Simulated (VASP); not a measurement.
# Ni (Fmmm) in VASP: relaxation of cell and atoms with PBEsol

Aim: the relaxation of cell and atoms of Ni with PBEsol.

Everything below comes from runs of VASP 6.6.1. Logs are shortened: lines on timing, memory, paths and dates and some standing lists are left out, and cuts for length are marked.

**1. The cell of the first run**

It takes space group Fmmm (No. 69, orthorhombic). Conventional cell: a = 2.432 Å, b = 4.104 Å, c = 8.639 Å, α = 90.00°, β = 90.00°, γ = 90.00°. Within 3.0 Å of Ni (site symmetry mm2) lie 11 Ni at 2.28 to 2.90 Å.

**2. Relaxation of cell and atoms, PBEsol**

File INCAR:

```
PREC = Accurate
ENCUT = 600
EDIFF = 1E-7
ISMEAR = 0
SIGMA = 0.1
LREAL = F
LASPH = T
NELM = 60
ALGO = Fast
ISIF = 3
LWAVE = F
LCHARG = F
GGA = PS
IBRION = 2
NSW = 100
EDIFFG = -0.01
KPAR = 4
```

File KPOINTS:

```
Automatic mesh
0
Gamma
  26 26 26
```

File POSCAR:

```
Ni
1.0
    0.0000000000      2.0520687026      4.3197234927
    1.2159217432      0.0000000000      4.3197234927
    1.2159217432      2.0520687026      0.0000000000
Ni
2
Direct
    0.8682047863      0.8682047863      0.1317952137
    0.1317952137      0.1317952137      0.8682047863
```

Potentials or basis: VASP PAW PBE potentials, release 64 (Ni).

The run is started by

```
$ cat potpaw_PBE.64/Ni/POTCAR > POTCAR
$ mpirun -np 4 vasp_std > vasp.out
```

OUTCAR:

```text
PREC = Accurate
   ENCUT = 600
   EDIFF = 1E-7
   ISMEAR = 0
   LREAL = F
   LASPH = T
   NELM = 60
   ISIF = 3
   GGA = PS
   IBRION = 2
   NSW = 100
   EDIFFG = -0.01

 ion  position               nearest neighbor table
   1  0.868  0.868  0.132-   2 2.28   2 2.38   2 2.38   2 2.90   2 2.90
   2  0.132  0.132  0.868-   1 2.28   1 2.38   1 2.38   1 2.90   1 2.90

  LATTYP: Found a face centered orthorhombic cell.
 ALAT       =     2.4318434864
 B/A-ratio  =     1.6876651101
 C/A-ratio  =     3.5526328210

  Lattice vectors:

 A1 = (   0.0000000000,   2.0520687026,   4.3197234927)
 A2 = (   1.2159217432,   0.0000000000,   4.3197234927)
 A3 = (   1.2159217432,   2.0520687026,   0.0000000000)

Analysis of symmetry for initial positions (statically):
=====================================================================
 Subroutine PRICEL returns:
 Original cell was already a primitive cell.

 Routine SETGRP: Setting up the symmetry group for a
 face centered orthorhombic supercell.

 Subroutine GETGRP returns: Found  8 space group operations
 (whereof  8 operations were pure point group operations)
 out of a pool of  8 trial point group operations.

The static configuration has the point symmetry D_2h.

Analysis of symmetry for dynamics (positions and initial velocities):
=====================================================================
 Subroutine PRICEL returns:
 Original cell was already a primitive cell.

 Routine SETGRP: Setting up the symmetry group for a
 face centered orthorhombic supercell.

 Subroutine GETGRP returns: Found  8 space group operations
 (whereof  8 operations were pure point group operations)
 out of a pool of  8 trial point group operations.

The dynamic configuration has the point symmetry D_2h.

 Subroutine INISYM returns: Found  8 space group operations
 (whereof  8 operations are pure point group operations),
 and found     1 'primitive' translations

----------------------------------------------------------------------------------------

                                     Primitive cell

  volume of cell :      21.5568

  direct lattice vectors                    reciprocal lattice vectors
     0.000000000  2.052068703  4.319723493    -0.411210674  0.243656560  0.115748149
     1.215921743  0.000000000  4.319723493     0.411210674 -0.243656560  0.115748149
     1.215921743  2.052068703  0.000000000     0.411210674  0.243656560 -0.115748149

  length of vectors
     4.782363120  4.487591418  2.385257145     0.491793017  0.491793017  0.491793017

  position of ions in fractional coordinates (direct lattice)
     0.868204786  0.868204786  0.131795214
     0.131795214  0.131795214  0.868204786

  ion indices of the primitive-cell ions
   primitive index   ion index
                 1           1
                 2           2

----------------------------------------------------------------------------------------

 KPOINTS: Automatic mesh

Automatic generation of k-mesh.
 Grid dimensions read from file:
 generate k-points for:   26   26   26

 Generating k-lattice:

  Cartesian coordinates                     Fractional coordinates (reciprocal lattice)
    -0.015815795  0.009371406  0.004451852     0.038461538 -0.000000000  0.000000000
     0.015815795 -0.009371406  0.004451852    -0.000000000  0.038461538 -0.000000000
     0.015815795  0.009371406 -0.004451852     0.000000000  0.000000000  0.038461538

  Length of vectors
     0.018915116  0.018915116  0.018915116

  Shift w.r.t. Gamma in fractional coordinates (k-lattice)
     0.000000000  0.000000000  0.000000000

 Subroutine IBZKPT returns following result:
 ===========================================

 Found   2471 irreducible k-points:

 Following reciprocal coordinates:
            Coordinates               Weight
  0.000000  0.000000  0.000000      1.000000
  0.038462  0.000000 -0.000000      8.000000
  0.076923  0.000000 -0.000000      8.000000
  0.115385 -0.000000 -0.000000      8.000000
  0.153846 -0.000000 -0.000000      8.000000
  0.192308  0.000000  0.000000      8.000000
[... 16 lines left out ...]
  0.346154  0.038462 -0.000000      8.000000
  0.384615  0.038462 -0.000000      8.000000
 [... further k-points ...]
   k-points           NKPTS =   2471   k-points in BZ     NKDIM =   2471   number of bands    NBANDS=     14
   number of dos      NEDOS =    301   number of ions     NIONS =      2
   total plane-waves  NPLWV =  28800
   dimension x,y,z NGX =    40 NGY =   36 NGZ =   20
   dimension x,y,z NGXF=    80 NGYF=   72 NGZF=   40
   ions per type =               2
   NGX,Y,Z   is equivalent  to a cutoff of  13.90, 13.34, 13.94 a.u.
   NGXF,Y,Z  is equivalent  to a cutoff of  27.81, 26.67, 27.88 a.u.
 SYSTEM =  unknown system
   PREC   = accura    normal or accurate (medium, high low for compatibility)
   ISTART =      0    job   : 0-new  1-cont  2-samecut
   ICHARG =      2    charge: 1-file 2-atom 10-const
   ISPIN  =      1    spin polarized calculation?
   LNONCOLLINEAR =      F non collinear calculations
   LSORBIT =      F    spin-orbit coupling
   LASPH  =      T    aspherical Exc in radial PAW
   ENCUT  =  600.0 eV  44.10 Ry    6.64 a.u.   9.55  8.96  4.76*2*pi/ulx,y,z
   NELM   =     60;   NELMIN=  2; NELMDL= -5     # of ELM steps
   EDIFF  = 0.1E-06   stopping-criterion for ELM
   LREAL  =      F    real-space projection
   EDIFFG = -.1E-01   stopping-criterion for IOM
   NSW    =    100    number of steps for IOM
   IBRION =      2    ionic relax: 0-MD 1-quasi-New 2-CG
   NFREE  =      1    steps in history (QN), initial steepest desc. (CG)
   ISIF   =      3    stress and relaxation
   ISYM   =      2    0-nonsym 1-usesym 2-fastsym
   POTIM  = 0.5000    time-step for ionic-motion
   TEBEG  =    0.0;   TEEND  =   0.0 temperature during run
   PSTRESS=    0.0 pullay stress
   NELECT =      20.0000    total number of electrons
   NUPDOWN=      -1.0000    fix difference up-down
   EMIN   =  10.00;   EMAX   =-10.00  energy-range for DOS
   EFERMI =   0.00;   METHOD = LEGACY
   ISMEAR =     0;   SIGMA  =   0.10  broadening in eV -4-tet -1-fermi 0-gaus
   EFERMI_NEDOS =   21; number of points for ismear=-14 and -15
   IALGO  =     68    algorithm
   IMIX   =      4    mixing-type and parameters
     AMIX     =   0.40;   BMIX     =  1.00
     AMIX_MAG =   1.60;   BMIX_MAG =  1.00
  volume/ion in A,a.u.               =      10.78        72.74
  Fermi-wavevector in a.u.,A,eV,Ry     =   1.596701  3.017328 34.687441  2.549455
  Thomas-Fermi vector in A             =   2.694423
   LORBIT       =      0    0 simple, 1 ext, 2 COOP (PROOUT), +10 PAW based schemes
   GGA     = PS    functional components
   LHFCALC =     F    Hartree Fock is set to
   AEXX    =    0.0000 exact exchange contribution
   IVDW    =     0    specifies the selected vdW correction
   LEPSILON=     F    determine dielectric tensor
   LRPA    =     F    only Hartree local field effects (RPA)
 conjugate gradient relaxation of ions
 non-spin polarized calculation
 RMM-DIIS sequential band-by-band and
 Gauss-broadening in eV      SIGMA  =   0.10
  energy-cutoff  :      600.00
  volume of cell :       21.56
 maximum number of plane-waves:       734
 NGX is ok and might be reduce to    40
   NGX = 19   NGY = 17   NGZ =  9

--------------------------------------- Ionic step        1  -------------------------------------------

 number of electron      19.9999997 magnetization

 Free energy of the ion-electron system (eV)
  ---------------------------------------------------
  ext. energy  EPLUGINS =         0.00000000
  ---------------------------------------------------
  free energy    TOTEN  =       -11.74527083 eV

  energy without entropy =      -11.72156507  energy(sigma->0) =      -11.73341795

------------------------ aborting loop because EDIFF is reached ----------------------------------------

  FORCE on cell =-STRESS in cart. coord.  units (eV):
  Direction    XX          YY          ZZ          XY          YZ          ZX
  --------------------------------------------------------------------------------------
  -------------------------------------------------------------------------------------
  Total        0.0945829      0.0612253     -0.0114441     -0.0000000      0.0000000      0.0000000
  in kB        7.0297498      4.5504885     -0.8505682     -0.0000000      0.0000000      0.0000000
  external PRESSURE =       3.5765567 kB  Pullay stress =       0.0000000 kB

 VOLUME and BASIS-vectors are now :
 -----------------------------------------------------------------------------
  energy-cutoff  :      600.00
  volume of cell :       21.56
      direct lattice vectors                 reciprocal lattice vectors
     0.000000000  2.052068703  4.319723493    -0.411210674  0.243656560  0.115748149
     1.215921743  0.000000000  4.319723493     0.411210674 -0.243656560  0.115748149
     1.215921743  2.052068703  0.000000000     0.411210674  0.243656560 -0.115748149
[... 217 lines left out ...]
 POSITION                                       TOTAL-FORCE (eV/Angst)
 -----------------------------------------------------------------------------------
      1.21817      2.05206      7.49046         0.000000      0.000000      0.001447
      1.21817      2.05206      1.13808         0.000000      0.000000     -0.001447
 -----------------------------------------------------------------------------------
    total drift:                               -0.000000     -0.000000     -0.000000

  FREE ENERGIE OF THE ION-ELECTRON SYSTEM (eV)
  ---------------------------------------------------
  free  energy   TOTEN  =       -11.7453710353 eV

  energy  without entropy=      -11.7216717916  energy(sigma->0) =      -11.73352141

--------------------------------------- Ionic step        8  -------------------------------------------

 number of electron      19.9999997 magnetization

 Free energy of the ion-electron system (eV)
  ---------------------------------------------------
  ext. energy  EPLUGINS =         0.00000000
  ---------------------------------------------------
  free energy    TOTEN  =       -11.74537251 eV

  energy without entropy =      -11.72166819  energy(sigma->0) =      -11.73352035

 E-fermi :   9.2071     XC(G=0): -13.4491

 val. band max:        9.2068788361   @ k =  -0.1923   0.2692   0.3077
 cond. band min:       9.2070927478   @ k =  -0.3077   0.1154   0.0000
 fundamental gap:      0.0002139117
 Fermi energy:         9.2070656995

 k-point     1 :       0.0000    0.0000    0.0000
  band No.  band energies     occupation
      1       0.2044      2.00000
      2       4.6463      2.00000
      3       6.0750      2.00000
      4       7.1997      2.00000
      5       7.3573      2.00000
      6       7.4472      2.00000
      7       7.6743      2.00000
      8       8.1654      2.00000
      9       8.2691      2.00000
     10       8.3479      2.00000
     11       8.7259      2.00000
     12       9.1345      1.69547
     13      14.0598      0.00000
     14      32.0053      0.00000

 k-point     2 :       0.0385    0.0000   -0.0000
  band No.  band energies     occupation
      1       0.2624      2.00000
      2       4.6860      2.00000
      3       6.0885      2.00000
      4       7.1904      2.00000
      5       7.3473      2.00000
      6       7.4586      2.00000
      7       7.6837      2.00000
      8       7.8304      2.00000
      9       8.2536      2.00000
     10       8.4221      2.00000
[... 362 lines left out ...]
 k-point    24 :       0.3846    0.0385   -0.0000
  band No.  band energies     occupation
      1       3.9883      2.00000
      2       5.2578      2.00000
      3       5.9116      2.00000
      4       6.1195      2.00000
      5       7.0139      2.00000
      6       7.8073      2.00000
      7       8.1953      2.00000
      8       8.5815      2.00000
      9       8.7699      2.00000
     10       8.8710      2.00000
     11       8.9555      1.99963
     12      12.0644      0.00000
     13      17.7488      0.00000
     14      20.3771      0.00000

 [... further k-points ...]
[... 5 lines left out ...]
  --------------------------------------------------------------------------------------
  -------------------------------------------------------------------------------------
  Total        0.0146031      0.0072704      0.0178634     -0.0000000      0.0000000      0.0000000
  in kB        1.0844794      0.5399247      1.3266007     -0.0000000      0.0000000      0.0000000
  external PRESSURE =       0.9836683 kB  Pullay stress =       0.0000000 kB

 VOLUME and BASIS-vectors are now :
 -----------------------------------------------------------------------------
  energy-cutoff  :      600.00
  volume of cell :       21.57
      direct lattice vectors                 reciprocal lattice vectors
    -0.000000000  2.052507277  4.314243699    -0.410445192  0.243604496  0.115895168
     1.218189442 -0.000000000  4.314243699     0.410445192 -0.243604496  0.115895168
     1.218189442  2.052507277  0.000000000     0.410445192  0.243604496 -0.115895168

 POSITION                                       TOTAL-FORCE (eV/Angst)
 -----------------------------------------------------------------------------------
      1.21819      2.05251      7.49044         0.000000      0.000000     -0.000296
      1.21819      2.05251      1.13804         0.000000      0.000000      0.000296
 -----------------------------------------------------------------------------------
    total drift:                                0.000000      0.000000      0.000000

  FREE ENERGIE OF THE ION-ELECTRON SYSTEM (eV)
  ---------------------------------------------------
  free  energy   TOTEN  =       -11.7453725067 eV

  energy  without entropy=      -11.7216681889  energy(sigma->0) =      -11.73352035

 reached required accuracy - stopping structural energy minimisation
```

Wall time 44 min (4 MPI ranks of Oxide Virtual Turin-like, shared host); peak memory 0.88 GiB.

What came out:

```yaml
Free_energy: -11.7454 eV
Relaxed_volume: 10.79 Å³/atom
Relaxed_cell: a = 4.778 Å, b = 4.483 Å, c = 2.387 Å, α = 82.03°, β = 68.32°, γ = 29.65°
Space_group_after_relaxing_to_0.1_Å: Fmmm (No. 69)
Energy_gained_by_relaxing: 0.1 meV/atom
Ionic_steps: 8
Pressure_after_relaxing: 0.1 GPa
Band_gap_on_the_k_mesh: zero (bands 10 and 11 overlap by 0.92 eV)
```

Step by step:
```
step  energy change (eV)  largest force (eV/Å)  pressure (GPa)  volume (Å³)
   1              0.0000                0.0083            0.36        21.56
   2              0.0000                0.0119           -0.54        21.63
   3             -0.0001                0.0103           -0.11        21.59
   4             -0.0001                0.0100           -0.14        21.60
   5             -0.0001                0.0005           -0.10        21.58
   6             -0.0001                0.0007           -0.05        21.58
   7             -0.0001                0.0014            0.20        21.57
   8             -0.0001                0.0003            0.10        21.57
```

Final structure:
```cif
data_structure
_symmetry_space_group_name_H-M 'P 1'
_symmetry_Int_Tables_number 1
_cell_length_a 4.7776
_cell_length_b 4.4829
_cell_length_c 2.3868
_cell_angle_alpha 82.028
_cell_angle_beta 68.319
_cell_angle_gamma 29.653
_cell_volume 21.57
loop_
_atom_site_label
_atom_site_type_symbol
_atom_site_fract_x
_atom_site_fract_y
_atom_site_fract_z
_atom_site_occupancy
Ni1 Ni 0.86811 0.86811 0.13189 1
Ni2 Ni 0.13189 0.13189 0.86811 1
```

Caveat: the PAW data sets were made with another functional, which shifts forces and pressure a little; the run has no spin polarisation. Spin polarisation is off, so any magnetic state and its effect on volume and gap are missing.
